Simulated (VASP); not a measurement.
The system is CrMo3.

```
Mo Cr
1.0
     3.87848    0.00000    0.00000
     0.00000    3.87848    0.00000
     0.00000    0.00000    3.87848
Mo Cr
3 1
Direct
  0.00000 0.50000 0.50000
  0.50000 0.00000 0.50000
  0.50000 0.50000 0.00000
  0.00000 0.00000 0.00000
```

Base run:

| Quantity | Value |
| --- | --- |
| Program | VASP 6.6.1 |
| Functional | PBEsol |
| Potentials or basis | VASP PAW PBE potentials, release 64 (Mo_sv, Cr_pv) |
| Cutoff | 520 eV |
| k mesh | 12 × 12 × 12 |
| Occupations | gaussian, width 0.1 eV |
| Spin | collinear spin, ferromagnetic start |
| Starting moments | [0.19, 0.19, 0.19, 2.33] μB |
| Fixed moment | 3 μB |

Its results: pressure 4.8 GPa; site moments Mo +0.18; Cr +2.16 μB.

Task: The run is repeated on the same cell with these changes: fixed moment from 3 μB to 4 μB; moments at the start from [0.19, 0.19, 0.19, 2.33] to [0.34, 0.34, 0.34, 2.78]. What comes out?

Result: Pressure 7.0 GPa; site moments Mo +0.33; Cr +2.57 μB.

Caveats: the cell stands under pressure; the PAW data sets were made with another functional, which shifts forces and pressure a little; the total moment is fixed, so each spin has its own Fermi level and the state may be an excited one.

Timing: of two timed runs behind this (PBEsol single point; inputs of 4 atoms), the shorter took 6.9 min of wall time and the longer 8.8 min, on one MPI rank of Intel Xeon 8481C or Intel Xeon Platinum 8259CL (Skylake/Cascade Lake). Launch command: `mpirun -np 1 vasp_std > vasp.out`. The hosts were shared, so the times are rough.
